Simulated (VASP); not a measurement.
# NaNb2O5 (P6/mmm) in VASP: single point with PBE

Aim: the single point of NaNb2O5 with PBE.

Everything below comes from runs of VASP 6.6.1. Logs are shortened: lines on timing, memory, paths and dates and some standing lists are left out, and cuts for length are marked.

### Step 1. The cell of the first run

Symmetry: P6/mmm, No. 191, hexagonal system. Conventional cell: a = 6.642 Å, b = 6.642 Å, c = 3.930 Å, α = 90.00°, β = 90.00°, γ = 120.00°. Within 5.0 Å of Na (site symmetry 6/mmm) lie 18 O at 3.83 to 3.86 Å and 2 Na at 3.93 Å and 12 Nb at 4.31 Å. Within 2.5 Å of Nb (site symmetry -6m2) lie 5 O at 1.92 to 1.97 Å. O (site symmetry -6m2) has 2 Nb at 1.97 Å within 2.6 Å. O (site symmetry mmm) has 2 Nb at 1.92 Å within 2.5 Å.

### Step 2. Single point, PBE

The input, INCAR:

```
SYSTEM = NaNb2O5
PREC = Accurate
ENCUT = 600
EDIFF = 1E-6
ISMEAR = 0
SIGMA = 0.2
LREAL = .FALSE.
LASPH = .TRUE.
NELM = 120
ALGO = Normal
ISIF = 2
LWAVE = .FALSE.
LCHARG = .TRUE.
GGA = PE
LELF = .TRUE.
LVHAR = .TRUE.
NBANDS = 42
GGA_COMPAT = .FALSE.
```

The input, KPOINTS:

```
Automatic mesh
0
G
  6 6 6
  0 0 0
```

The input, POSCAR:

```
NaNb2O5
1.0
    0.0000000000      0.0000000000      3.9303607865
    6.6419852630      0.0000000000      0.0000000000
   -3.3209926315      5.7521279693      0.0000000000
Na Nb O
1 2 5
Direct
    0.0000000000      0.0000000000      0.0000000000
    0.5000000000      0.3333333333      0.6666666667
    0.5000000000      0.6666666667      0.3333333333
    0.0000000000      0.3333333333      0.6666666667
    0.5000000000      0.0000000000      0.5000000000
    0.5000000000      0.5000000000      0.5000000000
    0.5000000000      0.5000000000      1.0000000000
    0.0000000000      0.6666666667      0.3333333333
```

Potentials or basis: VASP PAW PBE potentials, release 64 (Na_pv, Nb_sv, O).

Run with:

```
cat potpaw_PBE.64/Na_pv/POTCAR potpaw_PBE.64/Nb_sv/POTCAR potpaw_PBE.64/O/POTCAR > POTCAR
mpirun -np 1 vasp_std > vasp.out
```

OUTCAR:

```text
SYSTEM = NaNb2O5
   PREC = Accurate
   ENCUT = 600
   EDIFF = 1E-6
   ISMEAR = 0
   LREAL = .FALSE.
   LASPH = .TRUE.
   NELM = 120
   ISIF = 2
   GGA = PE

 ion  position               nearest neighbor table
   1  0.000  0.000  0.000-
   2  0.500  0.333  0.667-   7 1.92   5 1.92   6 1.92   4 1.97   4 1.97
   3  0.500  0.667  0.333-   7 1.92   5 1.92   6 1.92   8 1.97   8 1.97
   4  0.000  0.333  0.667-   2 1.97   2 1.97
   5  0.500  0.000  0.500-   2 1.92   3 1.92
   6  0.500  0.500  0.500-   2 1.92   3 1.92
   7  0.500  0.500  0.000-   2 1.92   3 1.92
   8  0.000  0.667  0.333-   3 1.97   3 1.97

  LATTYP: Found a hexagonal cell.
 ALAT       =     6.6419852630
 C/A-ratio  =     0.5917448821

  Lattice vectors:

 A1 = (   6.6419852630,   0.0000000000,   0.0000000000)
 A2 = (  -3.3209926315,   5.7521279693,   0.0000000000)
 A3 = (   0.0000000000,   0.0000000000,   3.9303607865)

Analysis of symmetry for initial positions (statically):
=====================================================================
 Subroutine PRICEL returns:
 Original cell was already a primitive cell.

 Routine SETGRP: Setting up the symmetry group for a
 hexagonal supercell.

 Subroutine GETGRP returns: Found 24 space group operations
 (whereof 24 operations were pure point group operations)
 out of a pool of 24 trial point group operations.

The static configuration has the point symmetry D_6h.

Analysis of symmetry for dynamics (positions and initial velocities):
=====================================================================
 Subroutine PRICEL returns:
 Original cell was already a primitive cell.

 Routine SETGRP: Setting up the symmetry group for a
 hexagonal supercell.

 Subroutine GETGRP returns: Found 24 space group operations
 (whereof 24 operations were pure point group operations)
 out of a pool of 24 trial point group operations.

The dynamic configuration has the point symmetry D_6h.

 Subroutine INISYM returns: Found 24 space group operations
 (whereof 24 operations are pure point group operations),
 and found     1 'primitive' translations

----------------------------------------------------------------------------------------

                                     Primitive cell

  volume of cell :     150.1616

  direct lattice vectors                    reciprocal lattice vectors
     0.000000000  0.000000000  3.930360787     0.000000000  0.000000000  0.254429569
     6.641985263  0.000000000  0.000000000     0.150557395  0.086924353  0.000000000
    -3.320992631  5.752127969  0.000000000     0.000000000  0.173848705  0.000000000
[... 105 lines left out ...]
   TEBEG  =    0.0;   TEEND  =   0.0 temperature during run
   PSTRESS=    0.0 pullay stress
   NELECT =      63.0000    total number of electrons
   NUPDOWN=      -1.0000    fix difference up-down
   EMIN   =  10.00;   EMAX   =-10.00  energy-range for DOS
   EFERMI =   0.00;   METHOD = LEGACY
   ISMEAR =     0;   SIGMA  =   0.20  broadening in eV -4-tet -1-fermi 0-gaus
   EFERMI_NEDOS =   21; number of points for ismear=-14 and -15
   IALGO  =     38    algorithm
   IMIX   =      4    mixing-type and parameters
     AMIX     =   0.40;   BMIX     =  1.00
     AMIX_MAG =   1.60;   BMIX_MAG =  1.00
  volume/ion in A,a.u.               =      18.77       126.67
  Fermi-wavevector in a.u.,A,eV,Ry     =   1.225562  2.315977 20.435991  1.502003
  Thomas-Fermi vector in A             =   2.360596
   LORBIT       =      0    0 simple, 1 ext, 2 COOP (PROOUT), +10 PAW based schemes
   GGA     = PE    functional components
   LHFCALC =     F    Hartree Fock is set to
   AEXX    =    0.0000 exact exchange contribution
   IVDW    =     0    specifies the selected vdW correction
   LEPSILON=     F    determine dielectric tensor
   LRPA    =     F    only Hartree local field effects (RPA)
 non-spin polarized calculation
 Gauss-broadening in eV      SIGMA  =   0.20
  energy-cutoff  :      600.00
  volume of cell :      150.16
 maximum number of plane-waves:      5040
 NGX is ok and might be reduce to    32

 number of electron      62.9999989 magnetization

 Free energy of the ion-electron system (eV)
  ---------------------------------------------------
  ext. energy  EPLUGINS =         0.00000000
  ---------------------------------------------------
  free energy    TOTEN  =       -64.89058551 eV

  energy without entropy =      -64.85723342  energy(sigma->0) =      -64.87390946

 E-fermi :   3.6785     XC(G=0):  -8.3362

 val. band max:        3.6458247505   @ k =   0.1667   0.3333  -0.0000
 cond. band min:       3.7259769504   @ k =   0.0000   0.3333  -0.0000
 fundamental gap:      0.0801521999
 Fermi energy:         3.6785353025

 k-point     1 :       0.0000    0.0000    0.0000
  band No.  band energies     occupation
      1     -53.4669      2.00000
      2     -53.4597      2.00000
      3     -29.8833      2.00000
      4     -29.8833      2.00000
      5     -29.7045      2.00000
      6     -29.7045      2.00000
[... 1069 lines left out ...]
     41       6.9555      0.00000
     42       7.9233      0.00000

 [... further k-points ...]

------------------------ aborting loop because EDIFF is reached ----------------------------------------

  FORCE on cell =-STRESS in cart. coord.  units (eV):
  Direction    XX          YY          ZZ          XY          YZ          ZX
  --------------------------------------------------------------------------------------
  -------------------------------------------------------------------------------------
  Total       -0.3763466     -0.3763466     -0.8890296      0.0000000      0.0000000      0.0000000
  in kB       -4.0155006     -4.0155006     -9.4856687      0.0000000      0.0000000      0.0000000
  external PRESSURE =      -5.8388900 kB  Pullay stress =       0.0000000 kB

 VOLUME and BASIS-vectors are now :
 -----------------------------------------------------------------------------
  energy-cutoff  :      600.00
  volume of cell :      150.16
      direct lattice vectors                 reciprocal lattice vectors
     0.000000000  0.000000000  3.930360787     0.000000000  0.000000000  0.254429569
     6.641985263  0.000000000  0.000000000     0.150557395  0.086924353  0.000000000
    -3.320992631  5.752127969  0.000000000     0.000000000  0.173848705  0.000000000

 POSITION                                       TOTAL-FORCE (eV/Angst)
 -----------------------------------------------------------------------------------
      0.00000      0.00000      0.00000        -0.000000      0.000000      0.000000
     -0.00000      3.83475      1.96518        -0.000000      0.000000      0.000000
      3.32099      1.91738      1.96518         0.000000     -0.000000      0.000000
     -0.00000      3.83475      0.00000        -0.000000      0.000000      0.000000
     -1.66050      2.87606      1.96518        -0.000000      0.000000      0.000000
      1.66050      2.87606      1.96518        -0.000000      0.000000      0.000000
      3.32099      0.00000      1.96518        -0.000000      0.000000      0.000000
      3.32099      1.91738      0.00000         0.000000      0.000000     -0.000000
 -----------------------------------------------------------------------------------
    total drift:                                0.000000      0.000000      0.000000

  FREE ENERGIE OF THE ION-ELECTRON SYSTEM (eV)
  ---------------------------------------------------
  free  energy   TOTEN  =       -64.8905855134 eV

  energy  without entropy=      -64.8572334159  energy(sigma->0) =      -64.87390946
```

stdout:

```text
POSCAR found type information on POSCAR NaNbO
 POSCAR found :  3 types and       8 ions
 scaLAPACK will be used
 LDA part: xc-table for (Slater+PW92), standard interpolation
 POSCAR, INCAR and KPOINTS ok, starting setup
 FFT: planning ... GRIDC
 FFT: planning ... GRID_SOFT
 FFT: planning ... GRID
 WAVECAR not read
 entering main loop
```

Wall time 3.3 min (1 thread of Intel Xeon 8481C, shared host); peak memory 0.4 GiB.

What came out:

```
Free energy            : -64.8906 eV
Pressure               : -0.6 GPa
Band gap on the k mesh : zero (an odd number of electrons rules out a gap without spin polarisation)
```

Caveat: an odd number of electrons without spin polarisation forces a metal; a magnetic or distorted state may lie lower.

The gap in the log of VASP goes by the Fermi energy; the results here count the filled bands.